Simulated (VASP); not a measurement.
# InP in VASP: further runs

The runs below take InP through single point, with PBE.

Everything below comes from runs of VASP 6.6.1. Logs are shortened: lines on timing, memory, paths and dates and some standing lists are left out, and cuts for length are marked.

## 1. The cell of the first run

The cell holds a slab with vacuum, 2 atoms: a = 4.026 Å, b = 4.026 Å, c = 28.000 Å, α = 90.00°, β = 90.00°, γ = 120.00°.

## 2. Single point, PBE

Input file INCAR:

```
SYSTEM = InP
PREC = Accurate ; ENCUT = 400
EDIFF = 1E-6 ; ISMEAR = 0
SIGMA = 0.02 ; LREAL = .False.
LASPH = .True. ; NELM = 120
ALGO = Normal ; ISIF = 2
LWAVE = .False. ; LCHARG = .False.
LDIPOL = .True. ; IDIPOL = 3
DIPOL = 0.5 0.5 0.500 ; GGA = PE
NBANDS = 16 ; GGA_COMPAT = .False.
NELMDL = -8
```

Input file KPOINTS:

```
Automatic mesh
0
Gamma
  9 9 1
  0 0 0
```

Input file POSCAR:

```
InP
1.0
    4.0260000000      0.0000000000      0.0000000000
   -2.0130000000      3.4866182756      0.0000000000
    0.0000000000      0.0000000000     28.0000000000
In P
1 1
Direct
    0.3333333333      0.6666666667      0.5076607143
    0.6666666667      0.3333333333      0.4923392857
```

Potentials or basis: VASP PAW PBE potentials, release 64 (In_d, P).

Launch:

```
> cat potpaw_PBE.64/In_d/POTCAR potpaw_PBE.64/P/POTCAR > POTCAR
> mpirun -np 1 vasp_std > vasp.out
```

OUTCAR:

```text
SYSTEM = InP
   PREC = Accurate
   ENCUT = 400
   EDIFF = 1E-6
   ISMEAR = 0
   LREAL = .False.
   LASPH = .True.
   NELM = 120
   ISIF = 2
   GGA = PE
   NELMDL = -8

 ion  position               nearest neighbor table
   1  0.333  0.667  0.508-   2 2.36   2 2.36   2 2.36
   2  0.667  0.333  0.492-   1 2.36   1 2.36   1 2.36

  LATTYP: Found a hexagonal cell.
 ALAT       =     4.0260000000
 C/A-ratio  =     6.9547938400

  Lattice vectors:

 A1 = (   4.0260000000,   0.0000000000,   0.0000000000)
 A2 = (  -2.0130000000,   3.4866182756,   0.0000000000)
 A3 = (   0.0000000000,   0.0000000000,  28.0000000000)

Analysis of symmetry for initial positions (statically):
=====================================================================
 Subroutine PRICEL returns:
 Original cell was already a primitive cell.

 Routine SETGRP: Setting up the symmetry group for a
 hexagonal supercell.

 Subroutine GETGRP returns: Found  6 space group operations
 (whereof  6 operations were pure point group operations)
 out of a pool of 24 trial point group operations.

The static configuration has the point symmetry C_3v.

Analysis of symmetry for dynamics (positions and initial velocities):
=====================================================================
 Subroutine PRICEL returns:
 Original cell was already a primitive cell.

 Routine SETGRP: Setting up the symmetry group for a
 hexagonal supercell.

 Subroutine GETGRP returns: Found  6 space group operations
 (whereof  6 operations were pure point group operations)
 out of a pool of 24 trial point group operations.

The dynamic configuration has the point symmetry C_3v.

 Subroutine INISYM returns: Found  6 space group operations
 (whereof  6 operations are pure point group operations),
 and found     1 'primitive' translations

----------------------------------------------------------------------------------------

                                     Primitive cell

  volume of cell :     393.0395

  direct lattice vectors                    reciprocal lattice vectors
     4.026000000  0.000000000  0.000000000     0.248385494  0.143405432  0.000000000
    -2.013000000  3.486618276  0.000000000     0.000000000  0.286810864  0.000000000
     0.000000000  0.000000000 28.000000000     0.000000000  0.000000000  0.035714286

  length of vectors
     4.026000000  4.026000000 28.000000000     0.286810864  0.286810864  0.035714286

  position of ions in fractional coordinates (direct lattice)
     0.333333333  0.666666667  0.507660714
     0.666666667  0.333333333  0.492339286

  ion indices of the primitive-cell ions
   primitive index   ion index
                 1           1
                 2           2

----------------------------------------------------------------------------------------

 KPOINTS: Automatic mesh

Automatic generation of k-mesh.
 Grid dimensions read from file:
 generate k-points for:    9    9    1

 Generating k-lattice:

  Cartesian coordinates                     Fractional coordinates (reciprocal lattice)
     0.027598388  0.015933937  0.000000000     0.111111111  0.000000000  0.000000000
     0.000000000  0.031867874  0.000000000     0.000000000  0.111111111  0.000000000
     0.000000000  0.000000000  0.035714286     0.000000000  0.000000000  1.000000000

  Length of vectors
     0.031867874  0.031867874  0.035714286

  Shift w.r.t. Gamma in fractional coordinates (k-lattice)
     0.000000000  0.000000000  0.000000000

 Subroutine IBZKPT returns following result:
 ===========================================

 Found     12 irreducible k-points:

 Following reciprocal coordinates:
            Coordinates               Weight
  0.000000  0.000000  0.000000      1.000000
  0.111111  0.000000  0.000000      6.000000
  0.222222  0.000000  0.000000      6.000000
  0.333333  0.000000  0.000000      6.000000
  0.444444  0.000000  0.000000      6.000000
  0.111111  0.111111  0.000000      6.000000
  0.222222  0.111111  0.000000     12.000000
  0.333333  0.111111  0.000000     12.000000
  0.444444  0.111111  0.000000      6.000000
  0.222222  0.222222  0.000000      6.000000
  0.333333  0.222222  0.000000     12.000000
  0.333333  0.333333  0.000000      2.000000
   k-points           NKPTS =     12   k-points in BZ     NKDIM =     12   number of bands    NBANDS=     16
   number of dos      NEDOS =    301   number of ions     NIONS =      2
   total plane-waves  NPLWV = 150528
   dimension x,y,z NGX =    28 NGY =   28 NGZ =  192
   dimension x,y,z NGXF=    56 NGYF=   56 NGZF=  384
   ions per type =               1   1
   NGX,Y,Z   is equivalent  to a cutoff of  11.56, 11.56, 11.40 a.u.
   NGXF,Y,Z  is equivalent  to a cutoff of  23.12, 23.12, 22.80 a.u.
 SYSTEM =  InP
   PREC   = accura    normal or accurate (medium, high low for compatibility)
   ISTART =      0    job   : 0-new  1-cont  2-samecut
   ICHARG =      2    charge: 1-file 2-atom 10-const
   ISPIN  =      1    spin polarized calculation?
   LNONCOLLINEAR =      F non collinear calculations
   LSORBIT =      F    spin-orbit coupling
   LASPH  =      T    aspherical Exc in radial PAW
   ENCUT  =  400.0 eV  29.40 Ry    5.42 a.u.   6.57  6.57 45.66*2*pi/ulx,y,z
   NELM   =    120;   NELMIN=  2; NELMDL= -8     # of ELM steps
   EDIFF  = 0.1E-05   stopping-criterion for ELM
   LREAL  =      F    real-space projection
   EDIFFG = 0.1E-04   stopping-criterion for IOM
   NSW    =      0    number of steps for IOM
   IBRION =     -1    ionic relax: 0-MD 1-quasi-New 2-CG
   NFREE  =      0    steps in history (QN), initial steepest desc. (CG)
   ISIF   =      2    stress and relaxation
   ISYM   =      2    0-nonsym 1-usesym 2-fastsym
   POTIM  = 0.5000    time-step for ionic-motion
   TEBEG  =    0.0;   TEEND  =   0.0 temperature during run
   PSTRESS=    0.0 pullay stress
   NELECT =      18.0000    total number of electrons
   NUPDOWN=      -1.0000    fix difference up-down
   EMIN   =  10.00;   EMAX   =-10.00  energy-range for DOS
   EFERMI =   0.00;   METHOD = LEGACY
   ISMEAR =     0;   SIGMA  =   0.02  broadening in eV -4-tet -1-fermi 0-gaus
   EFERMI_NEDOS =   21; number of points for ismear=-14 and -15
   IALGO  =     38    algorithm
   IMIX   =      4    mixing-type and parameters
     AMIX     =   0.40;   BMIX     =  1.00
     AMIX_MAG =   1.60;   BMIX_MAG =  1.00
  volume/ion in A,a.u.               =     196.52      1326.18
  Fermi-wavevector in a.u.,A,eV,Ry     =   0.585716  1.106842  4.667655  0.343063
  Thomas-Fermi vector in A             =   1.631914
   LORBIT       =      0    0 simple, 1 ext, 2 COOP (PROOUT), +10 PAW based schemes
   GGA     = PE    functional components
   LHFCALC =     F    Hartree Fock is set to
   AEXX    =    0.0000 exact exchange contribution
   IVDW    =     0    specifies the selected vdW correction
   LEPSILON=     F    determine dielectric tensor
   LRPA    =     F    only Hartree local field effects (RPA)
 non-spin polarized calculation
 Gauss-broadening in eV      SIGMA  =   0.02
  energy-cutoff  :      400.00
  volume of cell :      393.04
 maximum number of plane-waves:      7243
 NGX is ok and might be reduce to    28
   NGX = 13   NGY = 13   NGZ = 91

 dipolmoment           0.000000      0.000000      0.000002 electrons x Angstroem

 number of electron      17.9999991 magnetization

 dipolmoment           0.000000      0.000000     -0.074565 electrons x Angstroem

 Free energy of the ion-electron system (eV)
  ---------------------------------------------------
  ext. energy  EPLUGINS =         0.00000000
  ---------------------------------------------------
  free energy    TOTEN  =        -7.33558371 eV

  energy without entropy =       -7.33558371  energy(sigma->0) =       -7.33558371

 E-fermi :  -3.7172     XC(G=0):  -1.6025

 val. band max:       -3.8610921599   @ k =   0.0000   0.0000   0.0000
 cond. band min:      -2.0301486569   @ k =   0.0000   0.0000   0.0000
 fundamental gap:      1.8309435030
 Fermi energy:        -3.7172467447

 k-point     1 :       0.0000    0.0000    0.0000
  band No.  band energies     occupation
      1     -18.0790      2.00000
      2     -17.9188      2.00000
      3     -17.9188      2.00000
      4     -17.7233      2.00000
      5     -17.7233      2.00000
      6     -14.3752      2.00000
[... 8 lines left out ...]
     15       1.4127      0.00000
     16       1.5893      0.00000

 k-point     2 :       0.1111    0.0000    0.0000
  band No.  band energies     occupation
      1     -18.0771      2.00000
      2     -17.9144      2.00000
      3     -17.9058      2.00000
      4     -17.7284      2.00000
      5     -17.7227      2.00000
      6     -14.2561      2.00000
[... 8 lines left out ...]
     15       1.6907      0.00000
     16       1.8855      0.00000

 k-point     3 :       0.2222    0.0000    0.0000
  band No.  band energies     occupation
      1     -18.0830      2.00000
      2     -17.8941      2.00000
      3     -17.8740      2.00000
      4     -17.7406      2.00000
      5     -17.7196      2.00000
      6     -13.9072      2.00000
[... 8 lines left out ...]
     15       2.3059      0.00000
     16       2.5653      0.00000

 k-point     4 :       0.3333    0.0000    0.0000
  band No.  band energies     occupation
      1     -18.1013      2.00000
      2     -17.8630      2.00000
      3     -17.8416      2.00000
      4     -17.7527      2.00000
      5     -17.7116      2.00000
      6     -13.3791      2.00000
[... 8 lines left out ...]
     15       3.1428      0.00000
     16       3.3233      0.00000
[... 96 lines left out ...]
 k-point    10 :       0.2222    0.2222    0.0000
  band No.  band energies     occupation
      1     -18.0873      2.00000
      2     -17.8736      2.00000
      3     -17.8265      2.00000
      4     -17.7531      2.00000
      5     -17.7150      2.00000
      6     -13.0861      2.00000
[... 8 lines left out ...]
     15       2.8598      0.00000
     16       3.2369      0.00000

 k-point    11 :       0.3333    0.2222    0.0000
  band No.  band energies     occupation
      1     -18.0873      2.00000
      2     -17.8543      2.00000
      3     -17.8257      2.00000
      4     -17.7534      2.00000
      5     -17.7175      2.00000
      6     -12.6411      2.00000
[... 8 lines left out ...]
     15       3.8126      0.00000
     16       4.1396      0.00000

 k-point    12 :       0.3333    0.3333    0.0000
  band No.  band energies     occupation
      1     -18.0785      2.00000
      2     -17.8483      2.00000
      3     -17.8315      2.00000
      4     -17.7490      2.00000
      5     -17.7262      2.00000
      6     -12.4602      2.00000
[... 8 lines left out ...]
     15       4.2884      0.00000
     16       4.7834      0.00000

------------------------ aborting loop because EDIFF is reached ----------------------------------------

 vacuum level on the upper side and lower side of the slab       (xc-potential included)        -0.478         0.464

  FORCE on cell =-STRESS in cart. coord.  units (eV):
  Direction    XX          YY          ZZ          XY          YZ          ZX
  --------------------------------------------------------------------------------------
  -------------------------------------------------------------------------------------
  Total        4.4152169      4.4152169      0.1668160      0.0000000      0.0000000      0.0000000
  in kB       17.9980899     17.9980899      0.6800049      0.0000000      0.0000000      0.0000000
  external PRESSURE =      12.2253949 kB  Pullay stress =       0.0000000 kB

 VOLUME and BASIS-vectors are now :
 -----------------------------------------------------------------------------
  energy-cutoff  :      400.00
  volume of cell :      393.04
      direct lattice vectors                 reciprocal lattice vectors
     4.026000000  0.000000000  0.000000000     0.248385494  0.143405432  0.000000000
    -2.013000000  3.486618276  0.000000000     0.000000000  0.286810864  0.000000000
     0.000000000  0.000000000 28.000000000     0.000000000  0.000000000  0.035714286

 POSITION                                       TOTAL-FORCE (eV/Angst)
 -----------------------------------------------------------------------------------
     -0.00000      2.32441     14.21450        -0.000000      0.000000      0.427639
      2.01300      1.16221     13.78550         0.000000     -0.000000     -0.427639
 -----------------------------------------------------------------------------------
    total drift:                                0.000000     -0.000001     -0.000301

  FREE ENERGIE OF THE ION-ELECTRON SYSTEM (eV)
  ---------------------------------------------------
  free  energy   TOTEN  =        -7.3355837060 eV

  energy  without entropy=       -7.3355837060  energy(sigma->0) =       -7.33558371

 vacuum level on the upper side and lower side of the slab         0.771         1.734
```

Run time: 95 s. Hardware: 1 thread of Intel Xeon 8481C, shared host; peak memory 0.39 GiB.

What came out:

| Property | Result |
| --- | --- |
| Free energy | -7.3356 eV |
| Largest force | 0.428 eV/Å |
| Band gap on the k mesh | 1.83 eV |

Forces on the atoms (eV/Å):
```
In   0.000  0.000  0.428
P    0.000  0.000 -0.428
```

Caveat: spin-orbit coupling is left out, which moves the levels of the heavy elements.

## 3. Single point, PBE

This run uses another cell than the first one.

Input file INCAR:

```
SYSTEM = InP
PREC = Accurate ; ENCUT = 400
EDIFF = 1E-6 ; ISMEAR = 0
SIGMA = 0.02 ; LREAL = .False.
LASPH = .True. ; NELM = 120
ALGO = Normal ; ISIF = 2
LWAVE = .False. ; LCHARG = .True.
LDIPOL = .True. ; IDIPOL = 3
DIPOL = 0.5 0.5 0.500 ; GGA = PE
LELF = .True. ; LVHAR = .True.
LVACPOTAV = .True. ; NBANDS = 16
GGA_COMPAT = .False. ; NELMDL = -8
```

KPOINTS is that of step 2.

Input file POSCAR:

```
InP
1.0
    4.0940000000      0.0000000000      0.0000000000
   -2.0470000000      3.5455080031      0.0000000000
    0.0000000000      0.0000000000     28.0000000000
In P
1 1
Direct
    0.3333333333      0.6666666667      0.5101964286
    0.6666666667      0.3333333333      0.4898035714
```

Potentials or basis: VASP PAW PBE potentials, release 64 (In_d, P).

Launch:

```
> cat potpaw_PBE.64/In_d/POTCAR potpaw_PBE.64/P/POTCAR > POTCAR
> mpirun -np 1 vasp_std > vasp.out
```

Run time: 84 s. Hardware: 1 thread of Intel Xeon 8481C, shared host; peak memory 0.4 GiB.

Results (log left out):

```yaml
Free_energy: -7.4830 eV
Largest_force: 0.084 eV/Å
Band_gap_on_the_k_mesh: 1.62 eV
```

Forces on the atoms (eV/Å):
```
In   0.000  0.000  0.084
P    0.000  0.000 -0.084
```

Levels at points of the mesh, in eV from the valence-band top:
```
           k point  band 5  band 6  band 7  band 8  band 9  band 10  band 11  band 12  band 13  band 14
(0.00, 0.00, 0.00)  -13.81  -10.30   -2.22    0.00    0.00     1.62     3.39     4.60     5.05     5.22
```

Caveat: spin-orbit coupling is left out, which moves the levels of the heavy elements.
